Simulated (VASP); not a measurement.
# BAs (zincblende type) (F-43m) in VASP: a series of runs

Runs on BAs (zincblende type). Level: r2SCAN. Tasks: single point.

All numbers are computed with VASP 6.6.1; they aren't measurements. Logs are shortened: lines on timing, memory, paths and dates and some standing lists are left out, and cuts for length are marked.

### Step 1. The cell of the first run

Symmetry: F-43m, No. 216, cubic system. The conventional cell has a = 4.144 Å, b = 4.144 Å, c = 4.144 Å, α = 90.00°, β = 90.00°, γ = 90.00°. Within 2.4 Å of B (site symmetry -43m) lie 4 As at 1.79 Å. Within 2.4 Å of As (site symmetry -43m) lie 4 B at 1.79 Å.

### Step 2. Single point, r2SCAN (8.89 Å³/atom)

POSCAR reads:

```
BAs
1.0
    0.0000000000      2.0719200226      2.0719200226
    2.0719200226      0.0000000000      2.0719200226
    2.0719200226      2.0719200226      0.0000000000
B As
1 1
Direct
    0.0000000000      0.0000000000      0.0000000000
    0.2500000000      0.2500000000      0.2500000000
```

INCAR.step1 reads:

```
SYSTEM = BAs
PREC     = Accurate       ! precision mode
ENCUT    = 550            ! plane-wave cutoff, eV
ISMEAR   = -1             ! smearing method
SIGMA    = 0.1            ! smearing width, eV
LREAL    = .FALSE.        ! projectors in reciprocal space
LASPH    = .TRUE.         ! aspherical terms in the spheres
NELM     = 120            ! most SCF steps
NBANDS   = 11             ! bands
GGA      = PE             ! functional
ALGO     = Normal         ! electronic algorithm
EDIFF    = 1E-5           ! SCF threshold, eV
LWAVE    = .TRUE.         ! write WAVECAR
LCHARG   = .FALSE.        ! write CHGCAR
GGA_COMPAT= .FALSE.
```

INCAR.step2 reads:

```
SYSTEM = BAs
PREC     = Accurate       ! precision mode
ENCUT    = 550            ! plane-wave cutoff, eV
EDIFF    = 1E-6           ! SCF threshold, eV
ISMEAR   = -1             ! smearing method
SIGMA    = 0.1            ! smearing width, eV
LREAL    = .FALSE.        ! projectors in reciprocal space
LASPH    = .TRUE.         ! aspherical terms in the spheres
NELM     = 120            ! most SCF steps
ALGO     = Normal         ! electronic algorithm
ISIF     = 2              ! what is computed and relaxed
LWAVE    = .FALSE.        ! write WAVECAR
LCHARG   = .TRUE.         ! write CHGCAR
METAGGA  = R2SCAN         ! meta-GGA
LMIXTAU  = .TRUE.       
LELF     = .TRUE.         ! ELF
LVHAR    = .TRUE.       
NBANDS   = 11             ! bands
ISTART   = 1            
GGA_COMPAT= .FALSE.
```

KPOINTS reads:

```
Automatic mesh
0
G
  15 15 15
  0 0 0
```

Potentials or basis: VASP PAW PBE potentials, release 64 (B, As).

Command:

```console
$ cat potpaw_PBE.64/B/POTCAR potpaw_PBE.64/As/POTCAR > POTCAR
$ cp INCAR.step1 INCAR
$ mpirun -np 1 vasp_std > vasp.out
$ cp INCAR.step2 INCAR
$ mpirun -np 1 vasp_std > vasp.out
```

OUTCAR:

```text
SYSTEM = BAs
   PREC = Accurate
   ENCUT = 550
   EDIFF = 1E-6
   ISMEAR = -1
   LREAL = .FALSE.
   LASPH = .TRUE.
   NELM = 120
   ISIF = 2
   METAGGA = R2SCAN
   ISTART = 1

 ion  position               nearest neighbor table
   1  0.000  0.000  0.000-   2 1.79   2 1.79   2 1.79   2 1.79
   2  0.250  0.250  0.250-   1 1.79   1 1.79   1 1.79   1 1.79

  LATTYP: Found a face centered cubic cell.
 ALAT       =     4.1438400452

  Lattice vectors:

 A1 = (   0.0000000000,   2.0719200226,   2.0719200226)
 A2 = (   2.0719200226,   0.0000000000,   2.0719200226)
 A3 = (   2.0719200226,   2.0719200226,   0.0000000000)

Analysis of symmetry for initial positions (statically):
=====================================================================
 Subroutine PRICEL returns:
 Original cell was already a primitive cell.

 Routine SETGRP: Setting up the symmetry group for a
 face centered cubic supercell.

 Subroutine GETGRP returns: Found 24 space group operations
 (whereof 24 operations were pure point group operations)
 out of a pool of 48 trial point group operations.

The static configuration has the point symmetry T_d .

Analysis of symmetry for dynamics (positions and initial velocities):
=====================================================================
 Subroutine PRICEL returns:
 Original cell was already a primitive cell.

 Routine SETGRP: Setting up the symmetry group for a
 face centered cubic supercell.

 Subroutine GETGRP returns: Found 24 space group operations
 (whereof 24 operations were pure point group operations)
 out of a pool of 48 trial point group operations.

The dynamic configuration has the point symmetry T_d .

 Subroutine INISYM returns: Found 24 space group operations
 (whereof 24 operations are pure point group operations),
 and found     1 'primitive' translations

----------------------------------------------------------------------------------------

                                     Primitive cell

  volume of cell :      17.7889

  direct lattice vectors                    reciprocal lattice vectors
     0.000000000  2.071920023  2.071920023    -0.241322056  0.241322056  0.241322056
     2.071920023  0.000000000  2.071920023     0.241322056 -0.241322056  0.241322056
     2.071920023  2.071920023  0.000000000     0.241322056  0.241322056 -0.241322056

  length of vectors
     2.930137396  2.930137396  2.930137396     0.417982062  0.417982062  0.417982062

  position of ions in fractional coordinates (direct lattice)
     0.000000000  0.000000000  0.000000000
     0.250000000  0.250000000  0.250000000

  ion indices of the primitive-cell ions
   primitive index   ion index
                 1           1
                 2           2

----------------------------------------------------------------------------------------

 KPOINTS: Automatic mesh

Automatic generation of k-mesh.
 Grid dimensions read from file:
 generate k-points for:   15   15   15

 Generating k-lattice:

  Cartesian coordinates                     Fractional coordinates (reciprocal lattice)
    -0.016088137  0.016088137  0.016088137     0.066666667  0.000000000  0.000000000
     0.016088137 -0.016088137  0.016088137     0.000000000  0.066666667  0.000000000
     0.016088137  0.016088137 -0.016088137     0.000000000  0.000000000  0.066666667

  Length of vectors
     0.027865471  0.027865471  0.027865471

  Shift w.r.t. Gamma in fractional coordinates (k-lattice)
     0.000000000  0.000000000  0.000000000

 Subroutine IBZKPT returns following result:
 ===========================================

 Found    120 irreducible k-points:

 Following reciprocal coordinates:
            Coordinates               Weight
  0.000000  0.000000  0.000000      1.000000
  0.066667  0.000000  0.000000      8.000000
  0.133333  0.000000  0.000000      8.000000
  0.200000  0.000000  0.000000      8.000000
  0.266667  0.000000  0.000000      8.000000
  0.333333  0.000000  0.000000      8.000000
[... 16 lines left out ...]
  0.133333  0.133333  0.000000      6.000000
  0.200000  0.133333  0.000000     24.000000
 [... further k-points ...]
   k-points           NKPTS =    120   k-points in BZ     NKDIM =    120   number of bands    NBANDS=     11
   number of dos      NEDOS =    301   number of ions     NIONS =      2
   total plane-waves  NPLWV =  13824
   dimension x,y,z NGX =    24 NGY =   24 NGZ =   24
   dimension x,y,z NGXF=    48 NGYF=   48 NGZF=   48
   ions per type =               1   1
   NGX,Y,Z   is equivalent  to a cutoff of  13.62, 13.62, 13.62 a.u.
   NGXF,Y,Z  is equivalent  to a cutoff of  27.23, 27.23, 27.23 a.u.
 SYSTEM =  BAs
   PREC   = accura    normal or accurate (medium, high low for compatibility)
   ISTART =      1    job   : 0-new  1-cont  2-samecut
   ICHARG =      0    charge: 1-file 2-atom 10-const
   ISPIN  =      1    spin polarized calculation?
   LNONCOLLINEAR =      F non collinear calculations
   LSORBIT =      F    spin-orbit coupling
   LASPH  =      T    aspherical Exc in radial PAW
   ENCUT  =  550.0 eV  40.42 Ry    6.36 a.u.   5.60  5.60  5.60*2*pi/ulx,y,z
   NELM   =    120;   NELMIN=  2; NELMDL=  0     # of ELM steps
   EDIFF  = 0.1E-05   stopping-criterion for ELM
   LREAL  =      F    real-space projection
   EDIFFG = 0.1E-04   stopping-criterion for IOM
   NSW    =      0    number of steps for IOM
   IBRION =     -1    ionic relax: 0-MD 1-quasi-New 2-CG
   NFREE  =      0    steps in history (QN), initial steepest desc. (CG)
   ISIF   =      2    stress and relaxation
   ISYM   =      2    0-nonsym 1-usesym 2-fastsym
   POTIM  = 0.5000    time-step for ionic-motion
   TEBEG  =    0.0;   TEEND  =   0.0 temperature during run
   PSTRESS=    0.0 pullay stress
   NELECT =       8.0000    total number of electrons
   NUPDOWN=      -1.0000    fix difference up-down
   EMIN   =  10.00;   EMAX   =-10.00  energy-range for DOS
   EFERMI =   0.00;   METHOD = LEGACY
   ISMEAR =    -1;   SIGMA  =   0.10  broadening in eV -4-tet -1-fermi 0-gaus
   EFERMI_NEDOS =   21; number of points for ismear=-14 and -15
   IALGO  =     38    algorithm
   IMIX   =      4    mixing-type and parameters
     AMIX     =   0.40;   BMIX     =  1.00
     AMIX_MAG =   1.60;   BMIX_MAG =  1.00
  volume/ion in A,a.u.               =       8.89        60.02
  Fermi-wavevector in a.u.,A,eV,Ry     =   1.254263  2.370213 21.404344  1.573175
  Thomas-Fermi vector in A             =   2.388076
   LORBIT       =      0    0 simple, 1 ext, 2 COOP (PROOUT), +10 PAW based schemes
   METAGGA = R2SCAN    functional components
   LHFCALC =     F    Hartree Fock is set to
   AEXX    =    0.0000 exact exchange contribution
   IVDW    =     0    specifies the selected vdW correction
   LEPSILON=     F    determine dielectric tensor
   LRPA    =     F    only Hartree local field effects (RPA)
 non-spin polarized calculation
  energy-cutoff  :      550.00
  volume of cell :       17.79
 maximum number of plane-waves:       534
   NGX = 11   NGY = 11   NGZ = 11

 number of electron       8.0000000 magnetization

 Free energy of the ion-electron system (eV)
  ---------------------------------------------------
  ext. energy  EPLUGINS =         0.00000000
  ---------------------------------------------------
  free energy    TOTEN  =       -19.20249663 eV

  energy without entropy =      -19.20238600  energy(sigma->0) =      -19.20244132

 E-fermi :  12.0985     XC(G=0): -13.1893

 val. band max:       11.7082906156   @ k =   0.0000   0.0000   0.0000
 cond. band min:      12.5699795750   @ k =   0.4667   0.4667   0.0000
 fundamental gap:      0.8616889594
 Fermi energy:        12.0984718662

 k-point     1 :       0.0000    0.0000    0.0000
  band No.  band energies     occupation
      1      -9.2741      2.00000
      2      11.7083      1.96039
      3      11.7083      1.96039
      4      11.7083      1.96039
      5      15.9218      0.00000
      6      15.9218      0.00000
      7      15.9218      0.00000
      8      22.3992      0.00000
      9      25.6812      0.00000
     10      27.1406      0.00000
     11      27.1406      0.00000

 k-point     2 :       0.0667    0.0000    0.0000
  band No.  band energies     occupation
      1      -9.1652      2.00000
      2      10.7405      2.00000
      3      11.4684      1.99634
      4      11.4684      1.99634
      5      16.2312      0.00000
      6      16.2312      0.00000
      7      16.3998      0.00000
      8      22.4777      0.00000
      9      26.0868      0.00000
     10      26.0868      0.00000
     11      26.1228      0.00000

 k-point     3 :       0.1333    0.0000    0.0000
  band No.  band energies     occupation
      1      -8.8393      2.00000
      2       8.7352      2.00000
      3      10.9283      1.99998
      4      10.9283      1.99998
      5      16.9138      0.00000
      6      16.9138      0.00000
      7      17.0577      0.00000
      8      22.6503      0.00000
      9      24.9620      0.00000
     10      24.9620      0.00000
     11      26.8865      0.00000

 k-point     4 :       0.2000    0.0000    0.0000
  band No.  band energies     occupation
      1      -8.2987      2.00000
      2       6.4709      2.00000
      3      10.3329      2.00000
      4      10.3329      2.00000
      5      17.4442      0.00000
      6      17.5230      0.00000
      7      17.5230      0.00000
      8      22.7426      0.00000
      9      24.5137      0.00000
     10      24.5137      0.00000
     11      27.1721      0.00000
[... 239 lines left out ...]
 k-point    22 :      -0.0667    0.0667    0.0000
  band No.  band energies     occupation
      1      -8.9840      2.00000
      2       9.9618      2.00000
      3      10.2781      2.00000
      4      11.5527      1.99151
      5      16.2019      0.00000
      6      16.6827      0.00000
      7      17.3106      0.00000
      8      22.4524      0.00000
      9      24.6581      0.00000
     10      25.9524      0.00000
     11      27.0874      0.00000

 k-point    23 :       0.1333    0.1333    0.0000
  band No.  band energies     occupation
      1      -8.6941      2.00000
      2       9.5927      2.00000
      3       9.5927      2.00000
      4      10.2426      2.00000
      5      14.7702      0.00000
      6      18.6527      0.00000
      7      18.6527      0.00000
      8      20.6957      0.00000
      9      24.7694      0.00000
     10      27.7006      0.00000
     11      28.2593      0.00000

 k-point    24 :       0.2000    0.1333    0.0000
  band No.  band energies     occupation
      1      -8.2970      2.00000
      2       7.9868      2.00000
      3       8.9353      2.00000
      4       9.8901      2.00000
      5      14.7602      0.00000
      6      19.4068      0.00000
      7      19.5686      0.00000
      8      19.7553      0.00000
      9      25.2937      0.00000
     10      27.3849      0.00000
     11      29.0565      0.00000

 [... further k-points ...]
[... 5 lines left out ...]
  --------------------------------------------------------------------------------------
  -------------------------------------------------------------------------------------
  Total       16.1050648     16.1050648     16.1050648     -0.0000000     -0.0000000      0.0000000
  in kB     1450.5212676   1450.5212676   1450.5212676     -0.0000000     -0.0000000      0.0000000
  external PRESSURE =    1450.5212676 kB  Pullay stress =       0.0000000 kB

 VOLUME and BASIS-vectors are now :
 -----------------------------------------------------------------------------
  energy-cutoff  :      550.00
  volume of cell :       17.79
      direct lattice vectors                 reciprocal lattice vectors
     0.000000000  2.071920023  2.071920023    -0.241322056  0.241322056  0.241322056
     2.071920023  0.000000000  2.071920023     0.241322056 -0.241322056  0.241322056
     2.071920023  2.071920023  0.000000000     0.241322056  0.241322056 -0.241322056

 POSITION                                       TOTAL-FORCE (eV/Angst)
 -----------------------------------------------------------------------------------
      0.00000      0.00000      0.00000         0.000000      0.000000      0.000000
      1.03596      1.03596      1.03596        -0.000000     -0.000000     -0.000000
 -----------------------------------------------------------------------------------
    total drift:                               -0.000000     -0.000000     -0.000000

  FREE ENERGIE OF THE ION-ELECTRON SYSTEM (eV)
  ---------------------------------------------------
  free  energy   TOTEN  =       -19.2024966308 eV

  energy  without entropy=      -19.2023859996  energy(sigma->0) =      -19.20244132
```

It took 78 s on 1 thread of Intel Xeon 8481C, shared host; peak memory 0.16 GiB.

Results:

| Quantity | Value |
| --- | --- |
| Free energy | -19.2025 eV |
| Pressure | 145.1 GPa |
| Band gap on the k mesh | 0.86 eV (least direct gap 4.21 eV) |

Caveat: the cell stands under pressure; the PAW data sets were made with another functional, which shifts forces and pressure a little; an odd mesh through Γ misses points on the zone boundary, where band edges can lie.

### Step 3. Single point, r2SCAN (13.00 Å³/atom)

This run uses another cell than the first one, of 13.00 Å³/atom.

POSCAR reads:

```
BAs
1.0
    0.0000000000      2.3513091663      2.3513091663
    2.3513091663      0.0000000000      2.3513091663
    2.3513091663      2.3513091663      0.0000000000
B As
1 1
Direct
    0.0000000000      0.0000000000      0.0000000000
    0.2500000000      0.2500000000      0.2500000000
```

INCAR.step1 reads:

```
SYSTEM = BAs
PREC     = Accurate       ! precision mode
ENCUT    = 550            ! plane-wave cutoff, eV
ISMEAR   = -1             ! smearing method
SIGMA    = 0.1            ! smearing width, eV
LREAL    = .False.        ! projectors in reciprocal space
LASPH    = .True.         ! aspherical terms in the spheres
NELM     = 120            ! most SCF steps
NBANDS   = 11             ! bands
GGA      = PE             ! functional
ALGO     = Normal         ! electronic algorithm
EDIFF    = 1E-5           ! SCF threshold, eV
LWAVE    = .True.         ! write WAVECAR
LCHARG   = .False.        ! write CHGCAR
GGA_COMPAT= .False.
```

INCAR.step2 reads:

```
SYSTEM = BAs
PREC     = Accurate       ! precision mode
ENCUT    = 550            ! plane-wave cutoff, eV
EDIFF    = 1E-6           ! SCF threshold, eV
ISMEAR   = -1             ! smearing method
SIGMA    = 0.1            ! smearing width, eV
LREAL    = .False.        ! projectors in reciprocal space
LASPH    = .True.         ! aspherical terms in the spheres
NELM     = 120            ! most SCF steps
ALGO     = Normal         ! electronic algorithm
ISIF     = 2              ! what is computed and relaxed
LWAVE    = .False.        ! write WAVECAR
LCHARG   = .True.         ! write CHGCAR
METAGGA  = R2SCAN         ! meta-GGA
LMIXTAU  = .True.       
LELF     = .True.         ! ELF
LVHAR    = .True.       
NBANDS   = 11             ! bands
ISTART   = 1            
GGA_COMPAT= .False.
```

KPOINTS reads:

```
Automatic mesh
0
Gamma
  15 15 15
  0 0 0
```

Potentials or basis: VASP PAW PBE potentials, release 64 (B, As).

Command:

```console
$ cat potpaw_PBE.64/B/POTCAR potpaw_PBE.64/As/POTCAR > POTCAR
$ cp INCAR.step1 INCAR
$ mpirun -np 1 vasp_std > vasp.out
$ cp INCAR.step2 INCAR
$ mpirun -np 1 vasp_std > vasp.out
```

Run time: 2.8 min. Hardware: 1 thread of Intel Xeon (Emerald Rapids), shared host; peak memory 0.19 GiB.

It converged, with:

```
Free energy            : -22.2211 eV
Pressure               : 8.4 GPa
Band gap on the k mesh : 1.32 eV (least direct gap 3.50 eV)
```

Levels at points of the mesh, in eV from the valence-band top:
```tsv
k point	band 1	band 2	band 3	band 4	band 5	band 6	band 7	band 8
(0.00, 0.00, 0.00)	-16.62	0.00	0.00	0.00	3.50	3.50	3.50	5.79
```

Caveat: the cell stands under pressure; the PAW data sets were made with another functional, which shifts forces and pressure a little; an odd mesh through Γ misses points on the zone boundary, where band edges can lie.
